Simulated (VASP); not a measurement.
# Si3N4 (I-43d) in VASP: a series of runs, part 2 of 2

VASP 6.6.1. The steps go on from the part before.

**4. Single point, r2SCAN**

This run uses another cell than the first one, of 9.69 Å³/atom.

Input file POSCAR:

```
Si3N4
1.0
   -3.2373500000      3.2373500000      3.2373500000
    3.2373500000     -3.2373500000      3.2373500000
    3.2373500000      3.2373500000     -3.2373500000
Si N
6 8
Direct
    0.2500000000      0.1250000000      0.8750000000
    0.8750000000      0.2500000000      0.1250000000
    0.7500000000      0.3750000000      0.6250000000
    0.6250000000      0.7500000000      0.3750000000
    0.1250000000      0.8750000000      0.2500000000
    0.3750000000      0.6250000000      0.7500000000
    0.5628000000      0.5628000000      0.5628000000
    0.4372000000      0.5000000000      0.0000000000
    0.5000000000      0.0000000000      0.9372000000
    0.0000000000      0.4372000000      0.5000000000
    0.9372000000      0.5000000000      0.0000000000
    0.0628000000      0.0628000000      0.0628000000
    0.0000000000      0.9372000000      0.5000000000
    0.5000000000      0.0000000000      0.4372000000
```

Input file INCAR.step1:

```
  PREC = Accurate
  ENCUT = 520
  ISMEAR = 0
  SIGMA = 0.02
  LREAL = False
  LASPH = True
  NELM = 80
  NBANDS = 45
  GGA = PE
  ALGO = Normal
  EDIFF = 1E-4
  LWAVE = True
  LCHARG = False
```

Input file INCAR.step2:

```
  PREC = Accurate
  ENCUT = 520
  EDIFF = 1E-6
  ISMEAR = 0
  SIGMA = 0.02
  LREAL = False
  LASPH = True
  NELM = 80
  ALGO = Normal
  ISIF = 2
  LWAVE = False
  LCHARG = False
  METAGGA = R2SCAN
  LMIXTAU = True
  NBANDS = 45
  ISTART = 1
```

Input file KPOINTS:

```
regular mesh
0
Gamma
  6 6 6
```

Potentials or basis: VASP PAW PBE potentials, release 64 (Si, N).

Started as:

```
$ cat potpaw_PBE.64/Si/POTCAR potpaw_PBE.64/N/POTCAR > POTCAR
$ cp INCAR.step1 INCAR
$ mpirun -np 1 vasp_std > vasp.out
$ cp INCAR.step2 INCAR
$ mpirun -np 1 vasp_std > vasp.out
```

OUTCAR:

```text
PREC = Accurate
   ENCUT = 520
   EDIFF = 1E-6
   ISMEAR = 0
   LREAL = False
   LASPH = True
   NELM = 80
   ISIF = 2
   METAGGA = R2SCAN
   ISTART = 1

 ion  position               nearest neighbor table
   1  0.250  0.125  0.875-  12 1.75   9 1.75   8 1.75  13 1.75   4 3.03   6 3.03   2 3.03   5 3.03
                             6 3.03   4 3.03   2 3.03   5 3.03
   2  0.875  0.250  0.125-  10 1.75  11 1.75  12 1.75   9 1.75   5 3.03   6 3.03   1 3.03   6 3.03
                             3 3.03   1 3.03   3 3.03   5 3.03
   3  0.750  0.375  0.625-   7 1.75  10 1.75  11 1.75  14 1.75   6 3.03   5 3.03   4 3.03   5 3.03
                             2 3.03   2 3.03   4 3.03   6 3.03
   4  0.625  0.750  0.375-   7 1.75   8 1.75  13 1.75  14 1.75   3 3.03   5 3.03   1 3.03   6 3.03
                             1 3.03   5 3.03   6 3.03   3 3.03
   5  0.125  0.875  0.250-  11 1.75  12 1.75  13 1.75  14 1.75   1 3.03   4 3.03   3 3.03   2 3.03
                             3 3.03   4 3.03   1 3.03   2 3.03
   6  0.375  0.625  0.750-  10 1.75   8 1.75   9 1.75   7 1.75   4 3.03   1 3.03   2 3.03   1 3.03
                             3 3.03   2 3.03   4 3.03   3 3.03
   7  0.563  0.563  0.563-   4 1.75   3 1.75   6 1.75
   8  0.437  0.500  0.000-   1 1.75   4 1.75   6 1.75
   9  0.500  0.000  0.937-   1 1.75   6 1.75   2 1.75
  10  0.000  0.437  0.500-   6 1.75   3 1.75   2 1.75
  11  0.937  0.500  0.000-   5 1.75   3 1.75   2 1.75
  12  0.063  0.063  0.063-   1 1.75   2 1.75   5 1.75
  13  0.000  0.937  0.500-   1 1.75   4 1.75   5 1.75
  14  0.500  0.000  0.437-   4 1.75   5 1.75   3 1.75

  LATTYP: Found a body centered cubic cell.
 ALAT       =     6.4747000000

  Lattice vectors:

 A1 = (  -3.2373500000,   3.2373500000,   3.2373500000)
 A2 = (   3.2373500000,  -3.2373500000,   3.2373500000)
 A3 = (   3.2373500000,   3.2373500000,  -3.2373500000)

Analysis of symmetry for initial positions (statically):
=====================================================================
 Subroutine PRICEL returns:
 Original cell was already a primitive cell.

 Routine SETGRP: Setting up the symmetry group for a
[... 175 lines left out ...]

 number of electron      64.0000001 magnetization

 Free energy of the ion-electron system (eV)
  ---------------------------------------------------
  ext. energy  EPLUGINS =         0.00000000
  ---------------------------------------------------
  free energy    TOTEN  =      -142.74580110 eV

  energy without entropy =     -142.74580110  energy(sigma->0) =     -142.74580110

 E-fermi :   7.6253     XC(G=0): -11.9342

 val. band max:        7.4675284973   @ k =   0.3333   0.3333   0.0000
 cond. band min:      12.1553334726   @ k =  -0.1667   0.1667   0.1667
 fundamental gap:      4.6878049752
 Fermi energy:         7.6252568169

 k-point     1 :       0.0000    0.0000    0.0000
  band No.  band energies     occupation
      1     -11.5808      2.00000
      2      -8.7005      2.00000
      3      -8.7005      2.00000
      4      -8.7005      2.00000
      5      -8.2080      2.00000
      6      -8.2080      2.00000
[... 741 lines left out ...]
     43      16.8460      0.00000
     44      16.8460      0.00000
 [bands above 44 left out]

------------------------ aborting loop because EDIFF is reached ----------------------------------------

  FORCE on cell =-STRESS in cart. coord.  units (eV):
  Direction    XX          YY          ZZ          XY          YZ          ZX
  --------------------------------------------------------------------------------------
  -------------------------------------------------------------------------------------
  Total       -3.5692515     -3.5692515     -3.5692515      0.0000000     -0.0000000      0.0000000
  in kB      -42.1365303    -42.1365303    -42.1365303      0.0000000     -0.0000000      0.0000000
  external PRESSURE =     -42.1365303 kB  Pullay stress =       0.0000000 kB

 VOLUME and BASIS-vectors are now :
 -----------------------------------------------------------------------------
  energy-cutoff  :      520.00
  volume of cell :      135.72
      direct lattice vectors                 reciprocal lattice vectors
    -3.237350000  3.237350000  3.237350000     0.000000000  0.154447310  0.154447310
     3.237350000 -3.237350000  3.237350000     0.154447310  0.000000000  0.154447310
     3.237350000  3.237350000 -3.237350000     0.154447310  0.154447310  0.000000000

 POSITION                                       TOTAL-FORCE (eV/Angst)
 -----------------------------------------------------------------------------------
      2.42801      3.23735     -1.61868        -0.000000      0.000000     -0.000000
     -1.61868      2.42801      3.23735        -0.000000      0.000000     -0.000000
      0.80934      3.23735      1.61868        -0.000000      0.000000     -0.000000
      1.61868      0.80934      3.23735        -0.000000      0.000000     -0.000000
      3.23735     -1.61868      2.42801        -0.000000      0.000000     -0.000000
      3.23735      1.61868      0.80934        -0.000000      0.000000     -0.000000
      1.82198      1.82198      1.82198         0.016624      0.016624      0.016624
      0.20331     -0.20331      3.03404         0.016624     -0.016624     -0.016624
      1.41537      4.65272     -1.41537        -0.016624     -0.016624      0.016624
      3.03404      0.20331     -0.20331        -0.016624      0.016624     -0.016624
     -1.41537      1.41537      4.65272         0.016624     -0.016624     -0.016624
      0.20331      0.20331      0.20331         0.016624      0.016624      0.016624
      4.65272     -1.41537      1.41537        -0.016624      0.016624     -0.016624
     -0.20331      3.03404      0.20331        -0.016624     -0.016624      0.016624
 -----------------------------------------------------------------------------------
    total drift:                               -0.000001     -0.000001     -0.000001

  FREE ENERGIE OF THE ION-ELECTRON SYSTEM (eV)
  ---------------------------------------------------
  free  energy   TOTEN  =      -142.7458010983 eV

  energy  without entropy=     -142.7458010983  energy(sigma->0) =     -142.74580110
```

Wall time 4.9 min (1 thread of AMD EPYC 9755, shared host); peak memory 0.27 GiB.

What came out:

```
Free energy            : -142.7458 eV
Pressure               : -4.2 GPa
Largest force          : 0.029 eV/Å
Band gap on the k mesh : 4.69 eV (least direct gap 4.87 eV)
```

Forces on the atoms (eV/Å):
```
Si   0.000  0.000  0.000
Si   0.000  0.000  0.000
Si   0.000  0.000  0.000
Si   0.000  0.000  0.000
Si   0.000  0.000  0.000
Si   0.000  0.000  0.000
N    0.017  0.017  0.017
N    0.017 -0.017 -0.017
N   -0.017 -0.017  0.017
N   -0.017  0.017 -0.017
N    0.017 -0.017 -0.017
N    0.017  0.017  0.017
N   -0.017  0.017 -0.017
N   -0.017 -0.017  0.017
```

Caveat: the cell stands under tension; the PAW data sets were made with another functional, which shifts forces and pressure a little. A k mesh can miss the band edges.

**5. Single point, r2SCAN**

This run uses another cell than the first one, of 9.69 Å³/atom.

Input file POSCAR:

```
Si3N4
1.0
   -3.2373500000      3.2373500000      3.2373500000
    3.2373500000     -3.2373500000      3.2373500000
    3.2373500000      3.2373500000     -3.2373500000
Si N
6 8
Direct
    0.2500000000      0.1250000000      0.8750000000
    0.8750000000      0.2500000000      0.1250000000
    0.7500000000      0.3750000000      0.6250000000
    0.6250000000      0.7500000000      0.3750000000
    0.1250000000      0.8750000000      0.2500000000
    0.3750000000      0.6250000000      0.7500000000
    0.5631162813      0.5631162813      0.5631162813
    0.4368837187      0.5000000000      0.0000000000
    0.5000000000      0.0000000000      0.9368837187
    0.0000000000      0.4368837187      0.5000000000
    0.9368837187      0.5000000000      0.0000000000
    0.0631162813      0.0631162813      0.0631162813
    0.0000000000      0.9368837187      0.5000000000
    0.5000000000      0.0000000000      0.4368837187
```

Input file INCAR.step1:

```
PREC     = Accurate       # precision mode
ENCUT    = 520            # plane-wave cutoff, eV
ISMEAR   = 0              # smearing method
SIGMA    = 0.02           # smearing width, eV
LREAL    = False          # projectors in reciprocal space
LASPH    = True           # aspherical terms in the spheres
NELM     = 100            # most SCF steps
NBANDS   = 45             # bands
GGA      = PE             # functional
ALGO     = Normal         # electronic algorithm
EDIFF    = 1E-4           # SCF threshold, eV
LWAVE    = True           # write WAVECAR
LCHARG   = False          # write CHGCAR
```

Input file INCAR.step2:

```
PREC     = Accurate       # precision mode
ENCUT    = 520            # plane-wave cutoff, eV
EDIFF    = 1E-6           # SCF threshold, eV
ISMEAR   = 0              # smearing method
SIGMA    = 0.02           # smearing width, eV
LREAL    = False          # projectors in reciprocal space
LASPH    = True           # aspherical terms in the spheres
NELM     = 100            # most SCF steps
ALGO     = Normal         # electronic algorithm
ISIF     = 2              # what is computed and relaxed
LWAVE    = False          # write WAVECAR
LCHARG   = True           # write CHGCAR
METAGGA  = R2SCAN         # meta-GGA
LMIXTAU  = True         
LELF     = True           # ELF
LVHAR    = True         
NBANDS   = 45             # bands
ISTART   = 1
```

Input file KPOINTS:

```
Automatic mesh
0
Gamma
  6 6 6
```

Started as:

```
$ cat potpaw_PBE.64/Si/POTCAR potpaw_PBE.64/N/POTCAR > POTCAR
$ cp INCAR.step1 INCAR
$ mpirun -np 1 vasp_std > vasp.out
$ cp INCAR.step2 INCAR
$ mpirun -np 1 vasp_std > vasp.out
```

It took 5.4 min on 1 thread of AMD EPYC 9755, shared host; peak memory 0.27 GiB.

Results (log left out):

```yaml
Free_energy: -142.7461 eV
Pressure: -4.2 GPa
Largest_force: 0.017 eV/Å
Band_gap_on_the_k_mesh: 4.69 eV (least direct gap 4.87 eV)
```

Forces on the atoms (eV/Å):
```
Si   0.000  0.000  0.000
Si   0.000  0.000  0.000
Si   0.000  0.000  0.000
Si   0.000  0.000  0.000
Si   0.000  0.000  0.000
Si   0.000  0.000  0.000
N    0.010  0.010  0.010
N    0.010 -0.010 -0.010
N   -0.010 -0.010  0.010
N   -0.010  0.010 -0.010
N    0.010 -0.010 -0.010
N    0.010  0.010  0.010
N   -0.010  0.010 -0.010
N   -0.010 -0.010  0.010
```

Levels at points of the mesh, in eV from the valence-band top:
```tsv
k point	band 30	band 31	band 32	band 33	band 34	band 35
(0.00, 0.00, 0.00)	-0.16	-0.16	-0.08	5.26	5.26	5.30
(0.50, 0.00, 0.00)	-1.30	-0.02	-0.02	5.59	5.59	6.63
(0.50, 0.50, 0.50)	-1.95	-1.23	-1.23	6.05	6.05	6.05
```

Caveat: the cell stands under tension; the PAW data sets were made with another functional, which shifts forces and pressure a little. A k mesh can miss the band edges.

**6. Overview**

```csv
cell,gap on the mesh (eV),pressure (GPa),largest force (eV/Å)
"a = 5.579 Å, angles 109.5°, 14 atoms, atomic positions A",4.75,-0.1,-
"a = 5.607 Å, angles 109.5°, 14 atoms, atomic positions B",4.69,-4.2,0.03
"a = 5.607 Å, angles 109.5°, 14 atoms, atomic positions C",4.69,-4.2,0.02
```

Alike in all rows: task single point; level r2SCAN; potentials or basis VASP PAW PBE potentials, release 64 (Si, N); no spin polarisation; k mesh 6 × 6 × 6; cutoff (eV) 520; smearing gaussian 0.02 eV.

Caveats: the PAW data sets were made with another functional, which shifts forces and pressure a little; the cell stands under tension (at least some runs).

Absolute energies hang on the potentials; compare differences alone.
